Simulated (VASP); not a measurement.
# AlPt (Pm-3m) in VASP: relaxation of cell and atoms with r2SCAN

Aim: the relaxation of cell and atoms of AlPt with r2SCAN.

Everything below comes from runs of VASP 6.6.1. Logs are shortened: lines on timing, memory, paths and dates and some standing lists are left out, and cuts for length are marked.

## Step 1: The cell of the first run

It takes space group Pm-3m (No. 221, cubic). The conventional cell has a = 3.092 Å, b = 3.092 Å, c = 3.092 Å, α = 90.00°, β = 90.00°, γ = 90.00°. Al (site symmetry m-3m) has 8 Pt at 2.68 Å and 6 Al at 3.09 Å within 3.5 Å. Within 3.5 Å of Pt (site symmetry m-3m) lie 8 Al at 2.68 Å and 6 Pt at 3.09 Å.

## Step 2: Relaxation of cell and atoms, r2SCAN

Contents of POSCAR:

```
AlPt
1.0
    3.0915460000      0.0000000000      0.0000000000
    0.0000000000      3.0915460000      0.0000000000
    0.0000000000      0.0000000000      3.0915460000
Al Pt
1 1
Direct
    0.0000000000      0.0000000000      0.0000000000
    0.5000000000      0.5000000000      0.5000000000
```

Contents of INCAR.step1:

```
PREC = Accurate
ENCUT = 550
ISMEAR = 0
SIGMA = 0.1
LREAL = F
LASPH = T
NELM = 120
GGA = PE
ALGO = Normal
EDIFF = 1E-5
LWAVE = T
LCHARG = F
GGA_COMPAT = F
IBRION = 2
ISIF = 3
EDIFFG = -0.005
NELMIN = 4
NSW = 100
```

Contents of INCAR.step2:

```
PREC = Accurate
ENCUT = 550
EDIFF = 1E-7
ISMEAR = 0
SIGMA = 0.1
LREAL = F
LASPH = T
NELM = 120
ALGO = Normal
ISIF = 3
LWAVE = F
LCHARG = F
METAGGA = R2SCAN
LMIXTAU = T
IBRION = 2
NSW = 80
EDIFFG = -0.03
ISTART = 1
GGA_COMPAT = F
NELMIN = 4
```

Contents of KPOINTS:

```
regular mesh
0
Gamma
  7 7 7
```

Potentials or basis: VASP PAW PBE potentials, release 64 (Al, Pt).

Launch:

```
$ cat potpaw_PBE.64/Al/POTCAR potpaw_PBE.64/Pt/POTCAR > POTCAR
$ cp INCAR.step1 INCAR
$ mpirun -np 1 vasp_std > vasp.out
$ cp INCAR.step2 INCAR
$ mpirun -np 1 vasp_std > vasp.out
```

OUTCAR:

```text
PREC = Accurate
   ENCUT = 550
   EDIFF = 1E-7
   ISMEAR = 0
   LREAL = F
   LASPH = T
   NELM = 120
   ISIF = 3
   METAGGA = R2SCAN
   IBRION = 2
   NSW = 80
   EDIFFG = -0.03
   ISTART = 1
   NELMIN = 4

 ion  position               nearest neighbor table
   1  0.000  0.000  0.000-   2 2.68   2 2.68   2 2.68   2 2.68   2 2.68   2 2.68   2 2.68   2 2.68

   2  0.500  0.500  0.500-   1 2.68   1 2.68   1 2.68   1 2.68   1 2.68   1 2.68   1 2.68   1 2.68

  LATTYP: Found a simple cubic cell.
 ALAT       =     3.0915460000

  Lattice vectors:

 A1 = (   3.0915460000,   0.0000000000,   0.0000000000)
 A2 = (   0.0000000000,   3.0915460000,   0.0000000000)
 A3 = (   0.0000000000,   0.0000000000,   3.0915460000)

Analysis of symmetry for initial positions (statically):
=====================================================================
 Subroutine PRICEL returns:
 Original cell was already a primitive cell.

 Routine SETGRP: Setting up the symmetry group for a
 simple cubic supercell.

 Subroutine GETGRP returns: Found 48 space group operations
 (whereof 48 operations were pure point group operations)
 out of a pool of 48 trial point group operations.

The static configuration has the point symmetry O_h .

Analysis of symmetry for dynamics (positions and initial velocities):
=====================================================================
 Subroutine PRICEL returns:
 Original cell was already a primitive cell.

 Routine SETGRP: Setting up the symmetry group for a
 simple cubic supercell.

 Subroutine GETGRP returns: Found 48 space group operations
 (whereof 48 operations were pure point group operations)
 out of a pool of 48 trial point group operations.

The dynamic configuration has the point symmetry O_h .

 Subroutine INISYM returns: Found 48 space group operations
 (whereof 48 operations are pure point group operations),
 and found     1 'primitive' translations

----------------------------------------------------------------------------------------

                                     Primitive cell

  volume of cell :      29.5479

  direct lattice vectors                    reciprocal lattice vectors
     3.091546000  0.000000000  0.000000000     0.323462759  0.000000000  0.000000000
     0.000000000  3.091546000  0.000000000     0.000000000  0.323462759  0.000000000
     0.000000000  0.000000000  3.091546000     0.000000000  0.000000000  0.323462759

  length of vectors
     3.091546000  3.091546000  3.091546000     0.323462759  0.323462759  0.323462759

  position of ions in fractional coordinates (direct lattice)
     0.000000000  0.000000000  0.000000000
     0.500000000  0.500000000  0.500000000

  ion indices of the primitive-cell ions
   primitive index   ion index
                 1           1
                 2           2

----------------------------------------------------------------------------------------

 KPOINTS: regular mesh

Automatic generation of k-mesh.
 Grid dimensions read from file:
 generate k-points for:    7    7    7

 Generating k-lattice:

  Cartesian coordinates                     Fractional coordinates (reciprocal lattice)
     0.046208966  0.000000000  0.000000000     0.142857143  0.000000000  0.000000000
     0.000000000  0.046208966  0.000000000     0.000000000  0.142857143  0.000000000
     0.000000000  0.000000000  0.046208966     0.000000000  0.000000000  0.142857143

  Length of vectors
     0.046208966  0.046208966  0.046208966

  Shift w.r.t. Gamma in fractional coordinates (k-lattice)
     0.000000000  0.000000000  0.000000000

 Subroutine IBZKPT returns following result:
 ===========================================

 Found     20 irreducible k-points:

 Following reciprocal coordinates:
            Coordinates               Weight
  0.000000  0.000000  0.000000      1.000000
  0.142857  0.000000  0.000000      6.000000
  0.285714  0.000000  0.000000      6.000000
  0.428571  0.000000  0.000000      6.000000
  0.142857  0.142857  0.000000     12.000000
  0.285714  0.142857  0.000000     24.000000
[... 12 lines left out ...]
  0.428571  0.428571  0.285714     24.000000
  0.428571  0.428571  0.428571      8.000000
   k-points           NKPTS =     20   k-points in BZ     NKDIM =     20   number of bands    NBANDS=     10
   number of dos      NEDOS =    301   number of ions     NIONS =      2
   total plane-waves  NPLWV =  13824
   dimension x,y,z NGX =    24 NGY =   24 NGZ =   24
   dimension x,y,z NGXF=    48 NGYF=   48 NGZF=   48
   ions per type =               1   1
   NGX,Y,Z   is equivalent  to a cutoff of  12.91, 12.91, 12.91 a.u.
   NGXF,Y,Z  is equivalent  to a cutoff of  25.81, 25.81, 25.81 a.u.
 SYSTEM =  unknown system
   PREC   = accura    normal or accurate (medium, high low for compatibility)
   ISTART =      1    job   : 0-new  1-cont  2-samecut
   ICHARG =      0    charge: 1-file 2-atom 10-const
   ISPIN  =      1    spin polarized calculation?
   LNONCOLLINEAR =      F non collinear calculations
   LSORBIT =      F    spin-orbit coupling
   LASPH  =      T    aspherical Exc in radial PAW
   ENCUT  =  550.0 eV  40.42 Ry    6.36 a.u.   5.91  5.91  5.91*2*pi/ulx,y,z
   NELM   =    120;   NELMIN=  4; NELMDL=  0     # of ELM steps
   EDIFF  = 0.1E-06   stopping-criterion for ELM
   LREAL  =      F    real-space projection
   EDIFFG = -.3E-01   stopping-criterion for IOM
   NSW    =     80    number of steps for IOM
   IBRION =      2    ionic relax: 0-MD 1-quasi-New 2-CG
   NFREE  =      1    steps in history (QN), initial steepest desc. (CG)
   ISIF   =      3    stress and relaxation
   ISYM   =      2    0-nonsym 1-usesym 2-fastsym
   POTIM  = 0.5000    time-step for ionic-motion
   TEBEG  =    0.0;   TEEND  =   0.0 temperature during run
   PSTRESS=    0.0 pullay stress
   NELECT =      13.0000    total number of electrons
   NUPDOWN=      -1.0000    fix difference up-down
   EMIN   =  10.00;   EMAX   =-10.00  energy-range for DOS
   EFERMI =   0.00;   METHOD = LEGACY
   ISMEAR =     0;   SIGMA  =   0.10  broadening in eV -4-tet -1-fermi 0-gaus
   EFERMI_NEDOS =   21; number of points for ismear=-14 and -15
   IALGO  =     38    algorithm
   IMIX   =      4    mixing-type and parameters
     AMIX     =   0.40;   BMIX     =  1.00
     AMIX_MAG =   1.60;   BMIX_MAG =  1.00
  volume/ion in A,a.u.               =      14.77        99.70
  Fermi-wavevector in a.u.,A,eV,Ry     =   1.245127  2.352948 21.093665  1.550341
  Thomas-Fermi vector in A             =   2.379363
   LORBIT       =      0    0 simple, 1 ext, 2 COOP (PROOUT), +10 PAW based schemes
   METAGGA = R2SCAN    functional components
   LHFCALC =     F    Hartree Fock is set to
   AEXX    =    0.0000 exact exchange contribution
   IVDW    =     0    specifies the selected vdW correction
   LEPSILON=     F    determine dielectric tensor
   LRPA    =     F    only Hartree local field effects (RPA)
 conjugate gradient relaxation of ions
 non-spin polarized calculation
 Gauss-broadening in eV      SIGMA  =   0.10
  energy-cutoff  :      550.00
  volume of cell :       29.55
 maximum number of plane-waves:       882
 NGX is ok and might be reduce to    24

--------------------------------------- Ionic step        1  -------------------------------------------

 number of electron      12.9999997 magnetization

 Free energy of the ion-electron system (eV)
  ---------------------------------------------------
  ext. energy  EPLUGINS =         0.00000000
  ---------------------------------------------------
  free energy    TOTEN  =       -60.24109180 eV

  energy without entropy =      -60.23869898  energy(sigma->0) =      -60.23989539

------------------------ aborting loop because EDIFF is reached ----------------------------------------

  FORCE on cell =-STRESS in cart. coord.  units (eV):
  Direction    XX          YY          ZZ          XY          YZ          ZX
  --------------------------------------------------------------------------------------
  -------------------------------------------------------------------------------------
  Total       -0.9478932     -0.9478932     -0.9478932      0.0000000      0.0000000     -0.0000000
  in kB      -51.3976032    -51.3976032    -51.3976032      0.0000000      0.0000000     -0.0000000
  external PRESSURE =     -51.3976032 kB  Pullay stress =       0.0000000 kB

 VOLUME and BASIS-vectors are now :
 -----------------------------------------------------------------------------
  energy-cutoff  :      550.00
  volume of cell :       29.55
      direct lattice vectors                 reciprocal lattice vectors
     3.091546000  0.000000000  0.000000000     0.323462759  0.000000000  0.000000000
     0.000000000  3.091546000  0.000000000     0.000000000  0.323462759  0.000000000
     0.000000000  0.000000000  3.091546000     0.000000000  0.000000000  0.323462759

 POSITION                                       TOTAL-FORCE (eV/Angst)
 -----------------------------------------------------------------------------------
      0.00000      0.00000      0.00000         0.000000      0.000000      0.000000
      1.54577      1.54577      1.54577         0.000000      0.000000      0.000000
 -----------------------------------------------------------------------------------
    total drift:                                0.000000     -0.000000     -0.000000

  FREE ENERGIE OF THE ION-ELECTRON SYSTEM (eV)
  ---------------------------------------------------
  free  energy   TOTEN  =       -60.2410917977 eV
[... 17 lines left out ...]
 VOLUME and BASIS-vectors are now :
 -----------------------------------------------------------------------------
  energy-cutoff  :      550.00
  volume of cell :       27.57
      direct lattice vectors                 reciprocal lattice vectors
     3.020859524  0.000000000 -0.000000000     0.331031613 -0.000000000 -0.000000000
     0.000000000  3.020859524  0.000000000    -0.000000000  0.331031613 -0.000000000
     0.000000000  0.000000000  3.020859524     0.000000000 -0.000000000  0.331031613

 POSITION                                       TOTAL-FORCE (eV/Angst)
 -----------------------------------------------------------------------------------
      0.00000      0.00000      0.00000         0.000000     -0.000000      0.000000
      1.51043      1.51043      1.51043        -0.000000      0.000000      0.000000
 -----------------------------------------------------------------------------------
    total drift:                                0.000000     -0.000000     -0.000000

  FREE ENERGIE OF THE ION-ELECTRON SYSTEM (eV)
  ---------------------------------------------------
  free  energy   TOTEN  =       -60.2184502866 eV

  energy  without entropy=      -60.2160931214  energy(sigma->0) =      -60.21727170

--------------------------------------- Ionic step        3  -------------------------------------------

 number of electron      12.9999997 magnetization

 Free energy of the ion-electron system (eV)
  ---------------------------------------------------
  ext. energy  EPLUGINS =         0.00000000
  ---------------------------------------------------
  free energy    TOTEN  =       -60.25393762 eV

  energy without entropy =      -60.25156153  energy(sigma->0) =      -60.25274957

 E-fermi :  11.3217     XC(G=0): -13.2735

 val. band max:       11.0776596893   @ k =   0.2857   0.0000   0.0000
 cond. band min:      11.3981856126   @ k =   0.4286   0.2857   0.2857
 fundamental gap:      0.3205259233
 Fermi energy:        11.3216782474

 k-point     1 :       0.0000    0.0000    0.0000
  band No.  band energies     occupation
      1      -1.3372      2.00000
      2       4.9945      2.00000
      3       4.9945      2.00000
      4       8.2297      2.00000
      5       8.2297      2.00000
      6       8.2297      2.00000
      7      15.2761      0.00000
      8      15.2761      0.00000
      9      15.2761      0.00000
     10      20.5840      0.00000

 k-point     2 :       0.1429    0.0000    0.0000
  band No.  band energies     occupation
      1      -0.9382      2.00000
      2       5.1076      2.00000
      3       5.1176      2.00000
      4       7.8674      2.00000
      5       7.8674      2.00000
      6       8.2689      2.00000
      7      13.4184      0.00000
      8      15.9711      0.00000
      9      15.9711      0.00000
     10      19.8722      0.00000

 k-point     3 :       0.2857    0.0000    0.0000
  band No.  band energies     occupation
      1       0.1910      2.00000
      2       5.0870      2.00000
      3       5.3789      2.00000
      4       7.1950      2.00000
      5       7.1950      2.00000
      6       8.3586      2.00000
      7      11.0777      1.99944
      8      17.6315      0.00000
      9      17.6315      0.00000
     10      18.5001      0.00000
[... 232 lines left out ...]
 VOLUME and BASIS-vectors are now :
 -----------------------------------------------------------------------------
  energy-cutoff  :      550.00
  volume of cell :       28.78
      direct lattice vectors                 reciprocal lattice vectors
     3.064522267  0.000000000 -0.000000000     0.326315136 -0.000000000 -0.000000000
     0.000000000  3.064522267  0.000000000    -0.000000000  0.326315136 -0.000000000
     0.000000000  0.000000000  3.064522267     0.000000000 -0.000000000  0.326315136

 POSITION                                       TOTAL-FORCE (eV/Angst)
 -----------------------------------------------------------------------------------
      0.00000      0.00000      0.00000         0.000000     -0.000000      0.000000
      1.53226      1.53226      1.53226        -0.000000      0.000000      0.000000
 -----------------------------------------------------------------------------------
    total drift:                                0.000000     -0.000000     -0.000000

  FREE ENERGIE OF THE ION-ELECTRON SYSTEM (eV)
  ---------------------------------------------------
  free  energy   TOTEN  =       -60.2539376158 eV

  energy  without entropy=      -60.2515615335  energy(sigma->0) =      -60.25274957

 reached required accuracy - stopping structural energy minimisation
```

Run time: 50 s. Hardware: 1 thread of Intel Xeon 8481C, shared host; peak memory 0.16 GiB.

What came out:

```
Free energy                           : -60.2539 eV
Relaxed volume                        : 14.39 Å³/atom
Relaxed cell                          : a = 3.065 Å, b = 3.065 Å, c = 3.065 Å, α = 90.00°, β = 90.00°, γ = 90.00°
Space group after relaxing (to 0.1 Å) : Pm-3m (No. 221)
Energy gained by relaxing             : 6.4 meV/atom
Ionic steps                           : 3
Pressure after relaxing               : 0.0 GPa
Band gap on the k mesh                : zero (an odd number of electrons rules out a gap without spin polarisation)
```

Step by step:
| step | energy change (eV) | largest force (eV/Å) | pressure (GPa) | volume (Å³) |
| --- | --- | --- | --- | --- |
| 1 | 0.0000 | 0.0000 | -5.14 | 29.55 |
| 2 | 0.0226 | 0.0000 | 9.87 | 27.57 |
| 3 | -0.0128 | 0.0000 | -0.01 | 28.78 |

Final structure:
```yaml
crystal:
  lattice:
    - [3.06452, 0.00000, 0.00000]
    - [0.00000, 3.06452, 0.00000]
    - [0.00000, 0.00000, 3.06452]
  atoms:
    - { symbol: Al, position: [0.00000, 0.00000, 0.00000] }
    - { symbol: Pt, position: [0.50000, 0.50000, 0.50000] }
```

Levels at points of the mesh, in eV from the Fermi level:
| k point | band 4 | band 5 | band 6 | band 7 | band 8 | band 9 |
| --- | --- | --- | --- | --- | --- | --- |
| (0.00, 0.00, 0.00) | -3.09 | -3.09 | -3.09 | 3.95 | 3.95 | 3.95 |

Caveat: the PAW data sets were made with another functional, which shifts forces and pressure a little; spin-orbit coupling is left out, which moves the levels of the heavy elements.

The gap in the log of VASP goes by the Fermi energy; the results here count the filled bands.